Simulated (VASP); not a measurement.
# Cd (P6_3/mmc) in VASP: single point with LDA

Aim: the single point of Cd with LDA.

All numbers are computed with VASP 6.6.1; they aren't measurements. Logs are shortened: lines on timing, memory, paths and dates and some standing lists are left out, and cuts for length are marked.

### Step 1. The cell of the first run

Symmetry: P6_3/mmc, No. 194, hexagonal system. The conventional cell has a = 2.979 Å, b = 2.979 Å, c = 5.618 Å, α = 90.00°, β = 90.00°, γ = 120.00°. Cd (site symmetry -6m2) has 12 Cd at 2.98 to 3.29 Å within 3.9 Å.

### Step 2. Single point, LDA

Input file INCAR:

```
SYSTEM = Cd
ALGO = Normal
EDIFF = 1E-6
ENCUT = 500
GGA_COMPAT = .False.
ISIF = 2
ISMEAR = -1
LASPH = .True.
LCHARG = .False.
LREAL = .False.
LWAVE = .False.
NBANDS = 19
NELM = 120
PREC = Accurate
SIGMA = 0.0272
```

Input file KPOINTS:

```
k-points
0
Gamma
  10 10 6
  0 0 0
```

Input file POSCAR:

```
Cd
1.0
    2.9788700000      0.0000000000      0.0000000000
   -1.4894350000      2.5797770946      0.0000000000
    0.0000000000      0.0000000000      5.6176500000
Cd
2
Direct
    0.3333333333      0.6666666667      0.2500000000
    0.6666666667      0.3333333333      0.7500000000
```

Potentials or basis: VASP PAW LDA potentials, release 64 (Cd).

Started as:

```sh
cat potpaw_LDA.64/Cd/POTCAR > POTCAR
mpirun -np 1 vasp_std > vasp.out
```

OUTCAR:

```text
SYSTEM = Cd
   EDIFF = 1E-6
   ENCUT = 500
   ISIF = 2
   ISMEAR = -1
   LASPH = .True.
   LREAL = .False.
   NELM = 120
   PREC = Accurate

 ion  position               nearest neighbor table
   1  0.333  0.667  0.250-   2 3.29   2 3.29   2 3.29   2 3.29   2 3.29   2 3.29
   2  0.667  0.333  0.750-   1 3.29   1 3.29   1 3.29   1 3.29   1 3.29   1 3.29

  LATTYP: Found a hexagonal cell.
 ALAT       =     2.9788700000
 C/A-ratio  =     1.8858325472

  Lattice vectors:

 A1 = (   2.9788700000,   0.0000000000,   0.0000000000)
 A2 = (  -1.4894350000,   2.5797770946,   0.0000000000)
 A3 = (   0.0000000000,   0.0000000000,   5.6176500000)

Analysis of symmetry for initial positions (statically):
=====================================================================
 Subroutine PRICEL returns:
 Original cell was already a primitive cell.

 Routine SETGRP: Setting up the symmetry group for a
 hexagonal supercell.

 Subroutine GETGRP returns: Found 24 space group operations
 (whereof 12 operations were pure point group operations)
 out of a pool of 24 trial point group operations.

The static configuration has the point symmetry D_3d.
 The point group associated with its full space group is D_6h.

Analysis of symmetry for dynamics (positions and initial velocities):
=====================================================================
 Subroutine PRICEL returns:
 Original cell was already a primitive cell.

 Routine SETGRP: Setting up the symmetry group for a
 hexagonal supercell.

 Subroutine GETGRP returns: Found 24 space group operations
 (whereof 12 operations were pure point group operations)
 out of a pool of 24 trial point group operations.

The dynamic configuration has the point symmetry D_3d.
 The point group associated with its full space group is D_6h.

 Subroutine INISYM returns: Found 24 space group operations
 (whereof 12 operations are pure point group operations),
 and found     1 'primitive' translations

----------------------------------------------------------------------------------------

                                     Primitive cell

  volume of cell :      43.1706

  direct lattice vectors                    reciprocal lattice vectors
     2.978870000  0.000000000  0.000000000     0.335697765  0.193815195  0.000000000
    -1.489435000  2.579777095  0.000000000     0.000000000  0.387630389  0.000000000
     0.000000000  0.000000000  5.617650000     0.000000000  0.000000000  0.178010378

  length of vectors
     2.978870000  2.978870000  5.617650000     0.387630390  0.387630389  0.178010378

  position of ions in fractional coordinates (direct lattice)
     0.333333333  0.666666667  0.250000000
     0.666666667  0.333333333  0.750000000

  ion indices of the primitive-cell ions
   primitive index   ion index
                 1           1
                 2           2

----------------------------------------------------------------------------------------

 KPOINTS: k-points

Automatic generation of k-mesh.
 Grid dimensions read from file:
 generate k-points for:   10   10    6

 Generating k-lattice:

  Cartesian coordinates                     Fractional coordinates (reciprocal lattice)
     0.033569776  0.019381519  0.000000000     0.100000000  0.000000000  0.000000000
     0.000000000  0.038763039  0.000000000     0.000000000  0.100000000  0.000000000
     0.000000000  0.000000000  0.029668396     0.000000000  0.000000000  0.166666667

  Length of vectors
     0.038763039  0.038763039  0.029668396

  Shift w.r.t. Gamma in fractional coordinates (k-lattice)
     0.000000000  0.000000000  0.000000000

 Subroutine IBZKPT returns following result:
 ===========================================

 Found     56 irreducible k-points:

 Following reciprocal coordinates:
            Coordinates               Weight
  0.000000  0.000000  0.000000      1.000000
  0.100000  0.000000  0.000000      6.000000
  0.200000  0.000000  0.000000      6.000000
  0.300000 -0.000000  0.000000      6.000000
  0.400000 -0.000000  0.000000      6.000000
  0.500000 -0.000000  0.000000      3.000000
[... 16 lines left out ...]
  0.300000  0.100000  0.166667     24.000000
  0.400000  0.100000  0.166667     24.000000
 [... further k-points ...]
   k-points           NKPTS =     56   k-points in BZ     NKDIM =     56   number of bands    NBANDS=     19
   number of dos      NEDOS =    301   number of ions     NIONS =      2
   total plane-waves  NPLWV =  24192
   dimension x,y,z NGX =    24 NGY =   24 NGZ =   42
   dimension x,y,z NGXF=    48 NGYF=   48 NGZF=   84
   ions per type =               2
   NGX,Y,Z   is equivalent  to a cutoff of  13.39, 13.39, 12.43 a.u.
   NGXF,Y,Z  is equivalent  to a cutoff of  26.79, 26.79, 24.86 a.u.
 SYSTEM =  Cd
   PREC   = accura    normal or accurate (medium, high low for compatibility)
   ISTART =      0    job   : 0-new  1-cont  2-samecut
   ICHARG =      2    charge: 1-file 2-atom 10-const
   ISPIN  =      1    spin polarized calculation?
   LNONCOLLINEAR =      F non collinear calculations
   LSORBIT =      F    spin-orbit coupling
   LASPH  =      T    aspherical Exc in radial PAW
   ENCUT  =  500.0 eV  36.75 Ry    6.06 a.u.   5.43  5.43 10.24*2*pi/ulx,y,z
   NELM   =    120;   NELMIN=  2; NELMDL= -5     # of ELM steps
   EDIFF  = 0.1E-05   stopping-criterion for ELM
   LREAL  =      F    real-space projection
   EDIFFG = 0.1E-04   stopping-criterion for IOM
   NSW    =      0    number of steps for IOM
   IBRION =     -1    ionic relax: 0-MD 1-quasi-New 2-CG
   NFREE  =      0    steps in history (QN), initial steepest desc. (CG)
   ISIF   =      2    stress and relaxation
   ISYM   =      2    0-nonsym 1-usesym 2-fastsym
   POTIM  = 0.5000    time-step for ionic-motion
   TEBEG  =    0.0;   TEEND  =   0.0 temperature during run
   PSTRESS=    0.0 pullay stress
   NELECT =      24.0000    total number of electrons
   NUPDOWN=      -1.0000    fix difference up-down
   EMIN   =  10.00;   EMAX   =-10.00  energy-range for DOS
   EFERMI =   0.00;   METHOD = LEGACY
   ISMEAR =    -1;   SIGMA  =   0.03  broadening in eV -4-tet -1-fermi 0-gaus
   EFERMI_NEDOS =   21; number of points for ismear=-14 and -15
   IALGO  =     38    algorithm
   IMIX   =      4    mixing-type and parameters
     AMIX     =   0.40;   BMIX     =  1.00
     AMIX_MAG =   1.60;   BMIX_MAG =  1.00
  volume/ion in A,a.u.               =      21.59       145.66
  Fermi-wavevector in a.u.,A,eV,Ry     =   1.346116  2.543790 24.654136  1.812028
  Thomas-Fermi vector in A             =   2.473974
   LORBIT       =      0    0 simple, 1 ext, 2 COOP (PROOUT), +10 PAW based schemes
   GGA     = CA    functional components
   LHFCALC =     F    Hartree Fock is set to
   AEXX    =    0.0000 exact exchange contribution
   IVDW    =     0    specifies the selected vdW correction
   LEPSILON=     F    determine dielectric tensor
   LRPA    =     F    only Hartree local field effects (RPA)
 non-spin polarized calculation
  energy-cutoff  :      500.00
  volume of cell :       43.17
 maximum number of plane-waves:      1131
 NGX is ok and might be reduce to    24

 number of electron      23.9999993 magnetization

 Free energy of the ion-electron system (eV)
  ---------------------------------------------------
  ext. energy  EPLUGINS =         0.00000000
  ---------------------------------------------------
  free energy    TOTEN  =        -3.01604896 eV

  energy without entropy =       -3.01363653  energy(sigma->0) =       -3.01484274

 E-fermi :   2.6309     XC(G=0): -11.3709

 val. band max:        2.6260788042   @ k =   0.3000  -0.0000   0.0000
 cond. band min:       2.6432215249   @ k =   0.3000   0.2000   0.1667
 fundamental gap:      0.0171427207
 Fermi energy:         2.6309483753

 k-point     1 :       0.0000    0.0000    0.0000
  band No.  band energies     occupation
      1      -7.1274      2.00000
      2      -6.8592      2.00000
      3      -6.4802      2.00000
      4      -6.4802      2.00000
      5      -6.4285      2.00000
      6      -6.4285      2.00000
[... 11 lines left out ...]
     18      17.6618      0.00000
     19      18.5214      0.00000

 k-point     2 :       0.1000    0.0000    0.0000
  band No.  band energies     occupation
      1      -7.0276      2.00000
      2      -6.7682      2.00000
      3      -6.5162      2.00000
      4      -6.4603      2.00000
      5      -6.3875      2.00000
      6      -6.3391      2.00000
[... 11 lines left out ...]
     18      17.5696      0.00000
     19      18.8391      0.00000

 k-point     3 :       0.2000    0.0000    0.0000
  band No.  band energies     occupation
      1      -6.9312      2.00000
      2      -6.6898      2.00000
      3      -6.5691      2.00000
      4      -6.3648      2.00000
      5      -6.2774      2.00000
      6      -6.1370      2.00000
[... 11 lines left out ...]
     18      15.9474      0.00000
     19      16.2829      0.00000

 k-point     4 :       0.3000   -0.0000    0.0000
  band No.  band energies     occupation
      1      -7.0653      2.00000
      2      -6.8583      2.00000
      3      -6.5930      2.00000
      4      -6.3535      2.00000
      5      -6.2280      2.00000
      6      -6.1410      2.00000
[... 11 lines left out ...]
     18      15.8498      0.00000
     19      16.3861      0.00000

 k-point     5 :       0.4000   -0.0000    0.0000
  band No.  band energies     occupation
      1      -7.2087      2.00000
      2      -7.0081      2.00000
      3      -6.8188      2.00000
      4      -6.3637      2.00000
      5      -6.2061      2.00000
      6      -6.1895      2.00000
[... 11 lines left out ...]
     18      15.6046      0.00000
     19      15.8652      0.00000
[... 334 lines left out ...]
      2      -6.6884      2.00000
      3      -6.5563      2.00000
      4      -6.5239      2.00000
      5      -6.2677      2.00000
      6      -6.1977      2.00000
[... 11 lines left out ...]
     18      15.9652      0.00000
     19      18.4866      0.00000

 k-point    22 :       0.2000    0.1000    0.1667
  band No.  band energies     occupation
      1      -6.8693      2.00000
      2      -6.6928      2.00000
      3      -6.5664      2.00000
      4      -6.4430      2.00000
      5      -6.3685      2.00000
      6      -6.2090      2.00000
[... 11 lines left out ...]
     18      14.5586      0.00000
     19      16.0421      0.00000

 k-point    23 :       0.3000    0.1000    0.1667
  band No.  band energies     occupation
      1      -7.0276      2.00000
      2      -6.8650      2.00000
      3      -6.7171      2.00000
      4      -6.4535      2.00000
      5      -6.2472      2.00000
      6      -6.1374      2.00000
[... 11 lines left out ...]
     18      13.5185      0.00000
     19      15.5332      0.00000

 k-point    24 :       0.4000    0.1000    0.1667
  band No.  band energies     occupation
      1      -7.1299      2.00000
      2      -6.9770      2.00000
      3      -6.8406      2.00000
      4      -6.5003      2.00000
      5      -6.2554      2.00000
      6      -6.0509      2.00000
[... 11 lines left out ...]
     18      12.9399      0.00000
     19      15.8287      0.00000

 [... further k-points ...]

------------------------ aborting loop because EDIFF is reached ----------------------------------------

  FORCE on cell =-STRESS in cart. coord.  units (eV):
  Direction    XX          YY          ZZ          XY          YZ          ZX
  --------------------------------------------------------------------------------------
  -------------------------------------------------------------------------------------
  Total       -1.1054670     -1.1054670     -1.0458084     -0.0000000      0.0000000      0.0000000
  in kB      -41.0268301    -41.0268301    -38.8127401     -0.0000000      0.0000000      0.0000000
  external PRESSURE =     -40.2888001 kB  Pullay stress =       0.0000000 kB

 VOLUME and BASIS-vectors are now :
 -----------------------------------------------------------------------------
  energy-cutoff  :      500.00
  volume of cell :       43.17
      direct lattice vectors                 reciprocal lattice vectors
     2.978870000  0.000000000  0.000000000     0.335697765  0.193815195  0.000000000
    -1.489435000  2.579777095  0.000000000     0.000000000  0.387630389  0.000000000
     0.000000000  0.000000000  5.617650000     0.000000000  0.000000000  0.178010378

 POSITION                                       TOTAL-FORCE (eV/Angst)
 -----------------------------------------------------------------------------------
     -0.00000      1.71985      1.40441        -0.000000      0.000000     -0.000000
      1.48944      0.85993      4.21324         0.000000      0.000000      0.000000
 -----------------------------------------------------------------------------------
    total drift:                               -0.000000      0.000000      0.000000

  FREE ENERGIE OF THE ION-ELECTRON SYSTEM (eV)
  ---------------------------------------------------
  free  energy   TOTEN  =        -3.0160489597 eV

  energy  without entropy=       -3.0136365290  energy(sigma->0) =       -3.01484274
```

Wall time 46 s (1 thread of Intel Xeon (Emerald Rapids), shared host); peak memory 0.16 GiB.

What came out:

```yaml
Free_energy: -3.0160 eV
Pressure: -4.0 GPa
Band_gap_on_the_k_mesh: zero (bands 12 and 13 overlap by 3.99 eV)
```

Stress tensor (GPa, compression positive):
```
-4.10  0.00  0.00
 0.00 -4.10  0.00
 0.00  0.00 -3.88
```

Caveat: the cell stands under tension.
